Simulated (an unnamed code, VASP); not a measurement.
# TiMoSe4: VASP beside the unnamed code

```
Ti Mo Se
1.0
     3.85557    0.00000    0.00000
     0.00000    3.85557    0.00000
     0.00000    0.00000    9.54984
Ti Mo Se
1 1 4
Direct
  0.50000 0.50000 0.50000
  0.00000 0.00000 0.50000
  0.50000 0.50000 0.22033
  0.50000 0.50000 0.77967
  0.00000 0.00000 0.23873
  0.00000 0.00000 0.76127
```

Alike in both runs: functional PBE; k mesh 4 × 4 × 2; occupations gaussian, width 0.1 eV; collinear spin.

The unnamed code relaxed the structure, and its values are those at the end. VASP's run is a single point on that final structure, the one shown.

|  | VASP | unnamed code |
| --- | --- | --- |
| version | VASP 6.6.1 | unnamed code |
| potentials or method | VASP PAW PBE potentials, release 64 (Ti_sv, Mo_sv, Se) | scalar-relativistic, plane waves, PAW |
| plane-wave cutoff (eV) | 520 | 420 |
| valence electrons in the cell | 50 | 90 |

|  | VASP | unnamed code | unnamed code less VASP |
| --- | --- | --- | --- |
| gap on the k mesh at the Fermi level (eV) | none | none | - |
| pressure (GPa) | 0.0 | -0.1 | -0.07 |
| rms of the force components (eV/Å) | 0.014 | 0.008 | -0.0053 |
| net moment per atom (μB) | 0.00 | 0.00 | 0.000 |

A gap of «none» marks a metal or a gap that the smearing closes. VASP's potentials hold 50 valence electrons a cell and the unnamed code's 90, so a difference there can come from the potentials and not from the codes. The unnamed code's warnings: seeded moment not kept.

The k mesh is coarse, so the values compare programs but aren't converged.

Run times:

- unnamed code: 5.5 min of wall time on 1 thread of an Intel Xeon Platinum 8259CL (Skylake/Cascade Lake), started by `dft run input.yaml --threads 1 --pin off --max-ram 2560MiB --backend cpu --events-out ev --progress --plain --runs-dir out`.

Each run was timed once on a host shared with other jobs, which can slow it. The unnamed code's time covers its whole relaxation, of 9 steps. The unnamed code was a development build.
